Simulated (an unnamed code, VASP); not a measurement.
## Two plane-wave programs on NaAl

```
Na Al
1.0
     1.52413   -2.66117   -0.02066
    -4.66852   -2.71666   -0.06644
    -0.08129   -0.13168  -11.13762
Na Al
4 4
Direct
  0.49645 0.49822 0.99779
  0.02533 0.00611 0.01401
  0.49842 0.48958 0.49815
  0.98486 0.99964 0.50144
  0.49183 0.84158 0.74505
  0.00213 0.32666 0.74382
  0.98842 0.66430 0.24999
  0.51257 0.17391 0.24975
```

Change from the starting cell: cell x2, atoms moved at random (sigma 0.05 Å) and cell strained at random (1.5 %), then relaxed without symmetry.

Alike in both runs: task relaxation of cell and atoms; functional PBE; k mesh 8 × 4 × 2; occupations gaussian, width 0.2 eV; no spin polarisation.

|  | VASP | unnamed code |
| --- | --- | --- |
| version | VASP 6.6.1 | unnamed code |
| potentials or method | VASP PAW PBE potentials, release 64 (Na_pv, Al) | scalar-relativistic, plane waves, PAW |
| plane-wave cutoff (eV) | 600 | 420 |
| valence electrons in the cell | 40 | 48 |

```tsv
	VASP	unnamed code	unnamed code less VASP
gap on the k mesh at the Fermi level, each at its own relaxed structure (eV)	none	none	-
relaxed volume (Å³/atom)	22.32	22.25	-0.066
relaxed length of the cell vector where the two differ most in proportion (Å)	5.213	5.198	-0.0153
```

A gap of «none» marks a metal or a gap that the smearing closes. VASP's potentials hold 40 valence electrons a cell and the unnamed code's 48, so a difference there can come from the potentials and not from the codes.

How long it took:

- unnamed code: 93 s of wall time on 1 thread of an Arm Neoverse V1, started by `dft run input.yaml --threads 1 --pin off --max-ram 2048MiB --backend cpu --events-out ev --progress --plain --runs-dir out`.

Each time is that of a single run on a host shared with other jobs, which can slow it. The unnamed code's time covers its whole relaxation, of 6 steps. The unnamed code was a development build.
